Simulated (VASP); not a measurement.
# MnSbSe2S (C2/m) in VASP: a series of runs

MnSbSe2S is run at these levels: PBEsol, r2SCAN; tasks: single point.

Program: VASP 6.6.1. These are calculated values, not measurements. Logs are shortened: lines on timing, memory, paths and dates and some standing lists are left out, and cuts for length are marked.

## (1) The cell of the first run

It takes space group C2/m (No. 12, monoclinic). The conventional cell has a = 12.633 Å, b = 3.828 Å, c = 9.585 Å, α = 90.00°, β = 91.27°, γ = 90.00°. S (site symmetry m) has 2 Mn at 2.69 Å and 5 Se at 3.53 to 3.84 Å and 3 Sb at 3.61 to 3.84 Å and 5 S at 3.72 to 3.83 Å within 3.9 Å. Sb (site symmetry m) has 5 Se at 2.47 to 2.99 Å within 3.3 Å. Within 3.3 Å of Se (site symmetry m) lie 2 Mn at 2.52 to 2.63 Å and 2 Sb at 2.59 Å. Within 3.3 Å of Se (site symmetry m) lie 3 Sb at 2.47 to 2.99 Å and 2 Mn at 2.64 Å. Mn (site symmetry 2/m) has 6 Se at 2.52 to 2.64 Å within 3.3 Å. Within 3.5 Å of Mn (site symmetry 2/m) lie 2 Se at 2.63 Å and 4 S at 2.69 Å.

## (2) Single point, PBEsol

INCAR reads:

```
PREC = Accurate ; ENCUT = 520
EDIFF = 1E-7 ; ISMEAR = -1
SIGMA = 0.1 ; LREAL = False
LASPH = True ; NELM = 80
ALGO = Normal ; ISIF = 2
LWAVE = False ; LCHARG = False
GGA = PS ; NBANDS = 47
```

KPOINTS reads:

```
Automatic mesh
0
Gamma
  5 5 2
```

POSCAR reads:

```
MnSbSe2S
1.0
    0.0000000000      3.8280780000      0.0000000000
    6.3165800000     -1.9140390000      0.0000000000
    0.2124370000      0.0000000000     -9.5823070000
S Sb Se Mn
2 2 4 2
Direct
    0.3633600000      0.7267200000      0.9229000000
    0.6366400000      0.2732800000      0.0771000000
    0.2938500000      0.5877000000      0.3152400000
    0.7061500000      0.4123000000      0.6847600000
    0.0744200000      0.1488400000      0.7419900000
    0.9255800000      0.8511600000      0.2580100000
    0.3611000000      0.7222000000      0.5547700000
    0.6389000000      0.2778000000      0.4452300000
    0.0000000000      0.0000000000      0.5000000000
    0.0000000000      0.0000000000      0.0000000000
```

Potentials or basis: VASP PAW PBE potentials, release 64 (S, Sb, Se, Mn_pv).

Started as:

```sh
cat potpaw_PBE.64/S/POTCAR potpaw_PBE.64/Sb/POTCAR potpaw_PBE.64/Se/POTCAR potpaw_PBE.64/Mn_pv/POTCAR > POTCAR
mpirun -np 1 vasp_std > vasp.out
```

OUTCAR:

```text
PREC = Accurate
   ENCUT = 520
   EDIFF = 1E-7
   ISMEAR = -1
   LREAL = False
   LASPH = True
   NELM = 80
   ISIF = 2
   GGA = PS

 ion  position               nearest neighbor table
   1  0.363  0.727  0.923-  10 2.69  10 2.69
   2  0.637  0.273  0.077-  10 2.69  10 2.69
   3  0.294  0.588  0.315-   7 2.47   6 2.59   6 2.59   8 2.99   8 2.99
   4  0.706  0.412  0.685-   8 2.47   5 2.59   5 2.59   7 2.99   7 2.99
   5  0.074  0.149  0.742-   9 2.52   4 2.59   4 2.59  10 2.63
   6  0.926  0.851  0.258-   9 2.52   3 2.59   3 2.59  10 2.63
   7  0.361  0.722  0.555-   3 2.47   9 2.64   9 2.64   4 2.99   4 2.99
   8  0.639  0.278  0.445-   4 2.47   9 2.64   9 2.64   3 2.99   3 2.99
   9  0.000  0.000  0.500-   5 2.52   6 2.52   8 2.64   7 2.64   8 2.64   7 2.64
  10  0.000  0.000  0.000-   5 2.63   6 2.63   2 2.69   2 2.69   1 2.69   1 2.69

  LATTYP: Found a base centered monoclinic cell.
 ALAT       =    12.6331600000
 B/A-ratio  =     0.3030182472
 C/A-ratio  =     0.7586907428
 COS(beta)  =    -0.0221642673

  Lattice vectors:

 A1 = (  -6.3165800000,  -1.9140390000,   0.0000000000)
 A2 = (  -6.3165800000,   1.9140390000,   0.0000000000)
 A3 = (   0.2124370000,   0.0000000000,  -9.5823070000)

Analysis of symmetry for initial positions (statically):
=====================================================================
 Subroutine PRICEL returns:
 Original cell was already a primitive cell.

 Routine SETGRP: Setting up the symmetry group for a
 base centered monoclinic supercell.

 Subroutine GETGRP returns: Found  4 space group operations
 (whereof  4 operations were pure point group operations)
 out of a pool of  4 trial point group operations.

The static configuration has the point symmetry C_2h.

Analysis of symmetry for dynamics (positions and initial velocities):
=====================================================================
 Subroutine PRICEL returns:
 Original cell was already a primitive cell.

 Routine SETGRP: Setting up the symmetry group for a
 base centered monoclinic supercell.

 Subroutine GETGRP returns: Found  4 space group operations
 (whereof  4 operations were pure point group operations)
 out of a pool of  4 trial point group operations.

The dynamic configuration has the point symmetry C_2h.

[... 109 lines left out ...]
   EDIFFG = 0.1E-05   stopping-criterion for IOM
   NSW    =      0    number of steps for IOM
   IBRION =     -1    ionic relax: 0-MD 1-quasi-New 2-CG
   NFREE  =      0    steps in history (QN), initial steepest desc. (CG)
   ISIF   =      2    stress and relaxation
   ISYM   =      2    0-nonsym 1-usesym 2-fastsym
   POTIM  = 0.5000    time-step for ionic-motion
   TEBEG  =    0.0;   TEEND  =   0.0 temperature during run
   PSTRESS=    0.0 pullay stress
   NELECT =      72.0000    total number of electrons
   NUPDOWN=      -1.0000    fix difference up-down
   EMIN   =  10.00;   EMAX   =-10.00  energy-range for DOS
   EFERMI =   0.00;   METHOD = LEGACY
   ISMEAR =    -1;   SIGMA  =   0.10  broadening in eV -4-tet -1-fermi 0-gaus
   EFERMI_NEDOS =   21; number of points for ismear=-14 and -15
   IALGO  =     38    algorithm
   IMIX   =      4    mixing-type and parameters
     AMIX     =   0.40;   BMIX     =  1.00
     AMIX_MAG =   1.60;   BMIX_MAG =  1.00
  volume/ion in A,a.u.               =      23.17       156.36
  Fermi-wavevector in a.u.,A,eV,Ry     =   1.108855  2.095432 16.729168  1.229559
  Thomas-Fermi vector in A             =   2.245387
   LORBIT       =      0    0 simple, 1 ext, 2 COOP (PROOUT), +10 PAW based schemes
   GGA     = PS    functional components
   LHFCALC =     F    Hartree Fock is set to
   AEXX    =    0.0000 exact exchange contribution
   IVDW    =     0    specifies the selected vdW correction
   LEPSILON=     F    determine dielectric tensor
   LRPA    =     F    only Hartree local field effects (RPA)
 non-spin polarized calculation
  energy-cutoff  :      520.00
  volume of cell :      231.70
 maximum number of plane-waves:      6264
   NGX = 15   NGY = 25   NGZ = 35

 number of electron      71.9999999 magnetization

 Free energy of the ion-electron system (eV)
  ---------------------------------------------------
  ext. energy  EPLUGINS =         0.00000000
  ---------------------------------------------------
  free energy    TOTEN  =       -50.17297915 eV

  energy without entropy =      -49.65669186  energy(sigma->0) =      -49.91483551

 E-fermi :   4.8150     XC(G=0):  -9.9044

 val. band max:        4.8135976087   @ k =   0.2000  -0.0000   0.0000
 cond. band min:       4.8151358238   @ k =   0.2000  -0.0000   0.5000
 fundamental gap:      0.0015382152
 Fermi energy:         4.8149574338

 k-point     1 :       0.0000    0.0000    0.0000
  band No.  band energies     occupation
      1     -43.0022      2.00000
      2     -42.9814      2.00000
      3     -42.9779      2.00000
      4     -42.7467      2.00000
      5     -42.7052      2.00000
      6     -42.6333      2.00000
[... 889 lines left out ...]
     46       8.0493      0.00000
     47       8.1412      0.00000

------------------------ aborting loop because EDIFF is reached ----------------------------------------

  FORCE on cell =-STRESS in cart. coord.  units (eV):
  Direction    XX          YY          ZZ          XY          YZ          ZX
  --------------------------------------------------------------------------------------
  -------------------------------------------------------------------------------------
  Total       -7.9338069     -9.6181979     -3.8345858      0.0000000      0.0000000      1.8473534
  in kB      -54.8604479    -66.5076240    -26.5152778      0.0000000      0.0000000     12.7740233
  external PRESSURE =     -49.2944499 kB  Pullay stress =       0.0000000 kB

 VOLUME and BASIS-vectors are now :
 -----------------------------------------------------------------------------
  energy-cutoff  :      520.00
  volume of cell :      231.70
      direct lattice vectors                 reciprocal lattice vectors
     0.000000000  3.828078000  0.000000000     0.079156759  0.261227697  0.001754883
     6.316580000 -1.914039000  0.000000000     0.158313518  0.000000000  0.003509765
     0.212437000  0.000000000 -9.582307000     0.000000000  0.000000000 -0.104359002

 POSITION                                       TOTAL-FORCE (eV/Angst)
 -----------------------------------------------------------------------------------
      4.78644      0.00000     -8.84351         2.188860     -0.000000     -1.032346
      1.74257      1.91404     -0.73880        -2.188860     -0.000000      1.032346
      3.77922      0.00000     -3.02073        -1.994296      0.000000      2.304776
      2.74979      1.91404     -6.56158         1.994296     -0.000000     -2.304776
      1.09779      0.00000     -7.10998        -2.103811      0.000000     -0.598828
      5.43123      1.91404     -2.47233         2.103811     -0.000000      0.598828
      4.67969      0.00000     -5.31598         2.214506     -0.000000     -1.317309
      1.84933      1.91404     -4.26633        -2.214506     -0.000000      1.317309
      0.10622      0.00000     -4.79115         0.000000     -0.000000      0.000000
      0.00000      0.00000      0.00000         0.000000      0.000000      0.000000
 -----------------------------------------------------------------------------------
    total drift:                                0.000000     -0.000000     -0.000000

  FREE ENERGIE OF THE ION-ELECTRON SYSTEM (eV)
  ---------------------------------------------------
  free  energy   TOTEN  =       -50.1729791484 eV

  energy  without entropy=      -49.6566918618  energy(sigma->0) =      -49.91483551
```

Run time: 2.6 min. Hardware: 1 thread of Intel Xeon 6975P-C (Granite Rapids), shared host; peak memory 0.42 GiB.

Results:

```
Free energy            : -50.1730 eV
Pressure               : -4.9 GPa
Largest force          : 3.048 eV/Å
Band gap on the k mesh : zero (bands 36 and 37 overlap by 0.14 eV)
```

Forces on the atoms (eV/Å):
```
S    2.189  0.000 -1.032
S   -2.189  0.000  1.032
Sb  -1.994  0.000  2.305
Sb   1.994  0.000 -2.305
Se  -2.104  0.000 -0.599
Se   2.104  0.000  0.599
Se   2.215  0.000 -1.317
Se  -2.215  0.000  1.317
Mn   0.000  0.000  0.000
Mn   0.000  0.000  0.000
```

Stress tensor (GPa, compression positive):
```
-5.49  0.00  1.28
 0.00 -6.65  0.00
 1.28  0.00 -2.65
```

Levels at points of the mesh, in eV from the Fermi level:
```
           k point  band 34  band 35  band 36  band 37  band 38  band 39
(0.00, 0.00, 0.00)    -0.38    -0.36    -0.19    -0.14     0.09     0.41
(0.00, 0.00, 0.50)    -0.31    -0.30    -0.21     0.02     0.04     0.38
```

Caveat: the cell stands under tension; the PAW data sets were made with another functional, which shifts forces and pressure a little; spin-orbit coupling is left out, which moves the levels of the heavy elements; the run has no spin polarisation; semilocal functionals often make such compounds metallic where correlation or magnetic order opens a gap, which also shifts bond lengths. With open d or f shells a metallic result of PBEsol can be an artefact of self-interaction; +U or a hybrid may open a gap.

(Continued in part 2 of 2.)

The gap in the log of VASP goes by the Fermi energy; the results here count the filled bands.